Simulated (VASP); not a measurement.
# Ta (Im-3m) in VASP: single point with PBE

Aim: the single point of Ta with PBE.

Everything below comes from runs of VASP 6.6.1. Logs are shortened: lines on timing, memory, paths and dates and some standing lists are left out, and cuts for length are marked.

### 1 The cell of the first run

It takes space group Im-3m (No. 229, cubic). The conventional cell has a = 3.317 Å, b = 3.317 Å, c = 3.317 Å, α = 90.00°, β = 90.00°, γ = 90.00°. Ta (site symmetry m-3m) has 14 Ta at 2.87 to 3.32 Å within 3.8 Å.

### 2 Single point, PBE

INCAR

```
SYSTEM = Ta
ALGO = Normal
EDIFF = 1E-6
ENCUT = 500
GGA = PE
GGA_COMPAT = .FALSE.
ISIF = 2
ISMEAR = -1
LASPH = .TRUE.
LCHARG = .FALSE.
LREAL = .FALSE.
LWAVE = .FALSE.
NBANDS = 12
NELM = 120
PREC = Accurate
SIGMA = 0.05
```

KPOINTS

```
k-points
0
G
  11 11 11
  0 0 0
```

POSCAR

```
Ta
1.0
   -1.6584466782      1.6584466782      1.6584466782
    1.6584466782     -1.6584466782      1.6584466782
    1.6584466782      1.6584466782     -1.6584466782
Ta
1
Direct
    0.0000000000      0.0000000000      0.0000000000
```

Potentials or basis: VASP PAW PBE potentials, release 64 (Ta_pv).

On the command line:

```console
cat potpaw_PBE.64/Ta_pv/POTCAR > POTCAR
mpirun -np 1 vasp_std > vasp.out
```

OUTCAR:

```text
SYSTEM = Ta
   EDIFF = 1E-6
   ENCUT = 500
   GGA = PE
   ISIF = 2
   ISMEAR = -1
   LASPH = .TRUE.
   LREAL = .FALSE.
   NELM = 120
   PREC = Accurate

 ion  position               nearest neighbor table
   1  0.000  0.000  0.000-

  LATTYP: Found a body centered cubic cell.
 ALAT       =     3.3168933564

  Lattice vectors:

 A1 = (  -1.6584466782,   1.6584466782,   1.6584466782)
 A2 = (   1.6584466782,  -1.6584466782,   1.6584466782)
 A3 = (   1.6584466782,   1.6584466782,  -1.6584466782)

Analysis of symmetry for initial positions (statically):
=====================================================================
 Subroutine PRICEL returns:
 Original cell was already a primitive cell.

 Routine SETGRP: Setting up the symmetry group for a
 body centered cubic supercell.

 Subroutine GETGRP returns: Found 48 space group operations
 (whereof 48 operations were pure point group operations)
 out of a pool of 48 trial point group operations.

The static configuration has the point symmetry O_h .

Analysis of symmetry for dynamics (positions and initial velocities):
=====================================================================
 Subroutine PRICEL returns:
 Original cell was already a primitive cell.

 Routine SETGRP: Setting up the symmetry group for a
 body centered cubic supercell.

 Subroutine GETGRP returns: Found 48 space group operations
 (whereof 48 operations were pure point group operations)
 out of a pool of 48 trial point group operations.

The dynamic configuration has the point symmetry O_h .

 Subroutine INISYM returns: Found 48 space group operations
 (whereof 48 operations are pure point group operations),
 and found     1 'primitive' translations

----------------------------------------------------------------------------------------

                                     Primitive cell

  volume of cell :      18.2459

  direct lattice vectors                    reciprocal lattice vectors
    -1.658446678  1.658446678  1.658446678     0.000000000  0.301486931  0.301486931
     1.658446678 -1.658446678  1.658446678     0.301486931  0.000000000  0.301486931
     1.658446678  1.658446678 -1.658446678     0.301486931  0.301486931  0.000000000

  length of vectors
     2.872513908  2.872513908  2.872513908     0.426366907  0.426366907  0.426366907

  position of ions in fractional coordinates (direct lattice)
     0.000000000  0.000000000  0.000000000

  ion indices of the primitive-cell ions
   primitive index   ion index
                 1           1

----------------------------------------------------------------------------------------

 KPOINTS: k-points

Automatic generation of k-mesh.
 Grid dimensions read from file:
 generate k-points for:   11   11   11

 Generating k-lattice:

  Cartesian coordinates                     Fractional coordinates (reciprocal lattice)
     0.000000000  0.027407903  0.027407903     0.090909091  0.000000000  0.000000000
     0.027407903  0.000000000  0.027407903     0.000000000  0.090909091  0.000000000
     0.027407903  0.027407903  0.000000000     0.000000000  0.000000000  0.090909091

  Length of vectors
     0.038760628  0.038760628  0.038760628

  Shift w.r.t. Gamma in fractional coordinates (k-lattice)
     0.000000000  0.000000000  0.000000000

 Subroutine IBZKPT returns following result:
 ===========================================

 Found     56 irreducible k-points:

 Following reciprocal coordinates:
            Coordinates               Weight
  0.000000  0.000000  0.000000      1.000000
  0.090909  0.000000  0.000000     12.000000
  0.181818  0.000000  0.000000     12.000000
  0.272727  0.000000  0.000000     12.000000
  0.363636  0.000000  0.000000     12.000000
  0.454545  0.000000  0.000000     12.000000
[... 16 lines left out ...]
  0.272727  0.181818  0.090909     48.000000
  0.363636  0.181818  0.090909     24.000000
 [... further k-points ...]
   k-points           NKPTS =     56   k-points in BZ     NKDIM =     56   number of bands    NBANDS=     12
   number of dos      NEDOS =    301   number of ions     NIONS =      1
   total plane-waves  NPLWV =  13824
   dimension x,y,z NGX =    24 NGY =   24 NGZ =   24
   dimension x,y,z NGXF=    48 NGYF=   48 NGZF=   48
   ions per type =               1
   NGX,Y,Z   is equivalent  to a cutoff of  13.89, 13.89, 13.89 a.u.
   NGXF,Y,Z  is equivalent  to a cutoff of  27.78, 27.78, 27.78 a.u.
 SYSTEM =  Ta
   PREC   = accura    normal or accurate (medium, high low for compatibility)
   ISTART =      0    job   : 0-new  1-cont  2-samecut
   ICHARG =      2    charge: 1-file 2-atom 10-const
   ISPIN  =      1    spin polarized calculation?
   LNONCOLLINEAR =      F non collinear calculations
   LSORBIT =      F    spin-orbit coupling
   LASPH  =      T    aspherical Exc in radial PAW
   ENCUT  =  500.0 eV  36.75 Ry    6.06 a.u.   5.24  5.24  5.24*2*pi/ulx,y,z
   NELM   =    120;   NELMIN=  2; NELMDL= -5     # of ELM steps
   EDIFF  = 0.1E-05   stopping-criterion for ELM
   LREAL  =      F    real-space projection
   EDIFFG = 0.1E-04   stopping-criterion for IOM
   NSW    =      0    number of steps for IOM
   IBRION =     -1    ionic relax: 0-MD 1-quasi-New 2-CG
   NFREE  =      0    steps in history (QN), initial steepest desc. (CG)
   ISIF   =      2    stress and relaxation
   ISYM   =      2    0-nonsym 1-usesym 2-fastsym
   POTIM  = 0.5000    time-step for ionic-motion
   TEBEG  =    0.0;   TEEND  =   0.0 temperature during run
   PSTRESS=    0.0 pullay stress
   NELECT =      11.0000    total number of electrons
   NUPDOWN=      -1.0000    fix difference up-down
   EMIN   =  10.00;   EMAX   =-10.00  energy-range for DOS
   EFERMI =   0.00;   METHOD = LEGACY
   ISMEAR =    -1;   SIGMA  =   0.05  broadening in eV -4-tet -1-fermi 0-gaus
   EFERMI_NEDOS =   21; number of points for ismear=-14 and -15
   IALGO  =     38    algorithm
   IMIX   =      4    mixing-type and parameters
     AMIX     =   0.40;   BMIX     =  1.00
     AMIX_MAG =   1.60;   BMIX_MAG =  1.00
  volume/ion in A,a.u.               =      18.25       123.13
  Fermi-wavevector in a.u.,A,eV,Ry     =   1.382985  2.613463 26.023159  1.912648
  Thomas-Fermi vector in A             =   2.507625
   LORBIT       =      0    0 simple, 1 ext, 2 COOP (PROOUT), +10 PAW based schemes
   GGA     = PE    functional components
   LHFCALC =     F    Hartree Fock is set to
   AEXX    =    0.0000 exact exchange contribution
   IVDW    =     0    specifies the selected vdW correction
   LEPSILON=     F    determine dielectric tensor
   LRPA    =     F    only Hartree local field effects (RPA)
 non-spin polarized calculation
  energy-cutoff  :      500.00
  volume of cell :       18.25
 maximum number of plane-waves:       472
 NGX is ok and might be reduce to    24

 number of electron      11.0000001 magnetization

 Free energy of the ion-electron system (eV)
  ---------------------------------------------------
  ext. energy  EPLUGINS =         0.00000000
  ---------------------------------------------------
  free energy    TOTEN  =       -11.82051042 eV

  energy without entropy =      -11.81143151  energy(sigma->0) =      -11.81597097

 E-fermi :   5.3753     XC(G=0): -12.5514

 val. band max:        5.3321628369   @ k =   0.1818   0.0000   0.0000
 cond. band min:       5.3836234925   @ k =   0.3636   0.1818   0.0909
 fundamental gap:      0.0514606556
 Fermi energy:         5.3752516490

 k-point     1 :       0.0000    0.0000    0.0000
  band No.  band energies     occupation
      1     -27.7374      2.00000
      2     -27.7374      2.00000
      3     -27.7374      2.00000
      4      -2.4846      2.00000
      5       6.1185      0.00000
      6       6.1185      0.00000
      7       6.1185      0.00000
      8       9.3456      0.00000
      9       9.3456      0.00000
     10      20.0386      0.00000
     11      20.3316      0.00000
     12      20.3316      0.00000

 k-point     2 :       0.0909    0.0000    0.0000
  band No.  band energies     occupation
      1     -27.8340      2.00000
      2     -27.7673      2.00000
      3     -27.7379      2.00000
      4      -2.1248      2.00000
      5       5.8888      0.00007
      6       6.0395      0.00000
      7       6.4732      0.00000
      8       9.0066      0.00000
      9       9.3488      0.00000
     10      20.0384      0.00000
     11      20.6397      0.00000
     12      20.9633      0.00000

 k-point     3 :       0.1818    0.0000    0.0000
  band No.  band energies     occupation
      1     -28.0862      2.00000
      2     -27.8466      2.00000
      3     -27.7392      2.00000
      4      -1.1486      2.00000
      5       5.3322      1.40606
      6       5.6654      0.00602
      7       7.5077      0.00000
      8       8.6602      0.00000
      9       9.4043      0.00000
     10      20.0372      0.00000
     11      21.0323      0.00000
     12      22.6540      0.00000
[... 286 lines left out ...]
 k-point    23 :       0.2727    0.1818    0.0909
  band No.  band energies     occupation
      1     -28.6618      2.00000
      2     -28.1739      2.00000
      3     -27.9138      2.00000
      4       2.5551      2.00000
      5       3.8873      2.00000
      6       4.7532      1.99999
      7       9.6752      0.00000
      8      10.2167      0.00000
      9      14.4187      0.00000
     10      15.5908      0.00000
     11      19.2792      0.00000
     12      20.0437      0.00000

 k-point    24 :       0.3636    0.1818    0.0909
  band No.  band energies     occupation
      1     -28.6644      2.00000
      2     -28.2489      2.00000
      3     -27.9213      2.00000
      4       2.5876      2.00000
      5       3.8276      2.00000
      6       5.3836      0.91648
      7       9.7561      0.00000
      8      10.3193      0.00000
      9      14.3318      0.00000
     10      15.3547      0.00000
     11      18.6564      0.00000
     12      20.0430      0.00000

 [... further k-points ...]
[... 5 lines left out ...]
  --------------------------------------------------------------------------------------
  -------------------------------------------------------------------------------------
  Total        0.0095652      0.0095652      0.0095652      0.0000000     -0.0000000      0.0000000
  in kB        0.8399218      0.8399218      0.8399218      0.0000000     -0.0000000      0.0000000
  external PRESSURE =       0.8399218 kB  Pullay stress =       0.0000000 kB

 VOLUME and BASIS-vectors are now :
 -----------------------------------------------------------------------------
  energy-cutoff  :      500.00
  volume of cell :       18.25
      direct lattice vectors                 reciprocal lattice vectors
    -1.658446678  1.658446678  1.658446678     0.000000000  0.301486931  0.301486931
     1.658446678 -1.658446678  1.658446678     0.301486931  0.000000000  0.301486931
     1.658446678  1.658446678 -1.658446678     0.301486931  0.301486931  0.000000000

 POSITION                                       TOTAL-FORCE (eV/Angst)
 -----------------------------------------------------------------------------------
      0.00000      0.00000      0.00000         0.000000      0.000000     -0.000000
 -----------------------------------------------------------------------------------
    total drift:                                0.000000      0.000000     -0.000000

  FREE ENERGIE OF THE ION-ELECTRON SYSTEM (eV)
  ---------------------------------------------------
  free  energy   TOTEN  =       -11.8205104245 eV

  energy  without entropy=      -11.8114315100  energy(sigma->0) =      -11.81597097
```

Wall time 9.5 s (1 thread of Intel Xeon 8481C, shared host); peak memory 0.14 GiB.

What came out:

```yaml
Free_energy: -11.8205 eV
Pressure: 0.1 GPa
Band_gap_on_the_k_mesh: zero (an odd number of electrons rules out a gap without spin polarisation)
```

Levels at points of the mesh, in eV from the Fermi level:
| k point | band 2 | band 3 | band 4 | band 5 | band 6 | band 7 | band 8 | band 9 |
| --- | --- | --- | --- | --- | --- | --- | --- | --- |
| (0.00, 0.00, 0.00) | -33.11 | -33.11 | -7.86 | 0.74 | 0.74 | 0.74 | 3.97 | 3.97 |

Caveat: spin-orbit coupling is left out, which moves the levels of the heavy elements.

The gap in the log of VASP goes by the Fermi energy; the results here count the filled bands.